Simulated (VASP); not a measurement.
TaC:

```
Ta C
1.0
     0.00000    2.25225    2.25225
     2.25225    0.00000    2.25225
     2.25225    2.25225    0.00000
Ta C
1 1
Direct
  0.00000 0.00000 0.00000
  0.50000 0.50000 0.50000
```

Base run:

```yaml
Program: VASP 6.6.1
Functional: revPBE
Potentials_or_basis: VASP PAW PBE potentials, release 64 (Ta_pv, C)
Cutoff: 600 eV
k_mesh: 10 × 10 × 10
Occupations: fermi-dirac, width 0.05 eV
Spin: no spin polarisation
```

Its results: band gap on the k mesh zero (an odd number of electrons rules out a gap without spin polarisation); pressure -2.7 GPa.

Question: The run is repeated on the same cell with these changes: functional from revPBE to PBE. What comes out?

Answer: Band gap on the k mesh zero (an odd number of electrons rules out a gap without spin polarisation); pressure -5.6 GPa.

PBE binds more tightly than revPBE, so the same cell stands under less pressure.

Caveats: spin-orbit coupling is left out, which moves the levels of the heavy elements; the PAW data sets were made with another functional, which shifts forces and pressure a little (at least some runs); the cell stands under tension (at least some runs).

Wall times with 2 atoms in the input: revPBE single point, 11 s on one MPI rank of Intel Xeon Platinum 8488C (Sapphire Rapids); PBE single point, 29 s on one MPI rank of Intel Xeon Platinum 8375C (Ice Lake). Launch command: `mpirun -np 1 vasp_std > vasp.out`. Each time covers all that its run computed. The hosts were shared, so the times are rough.
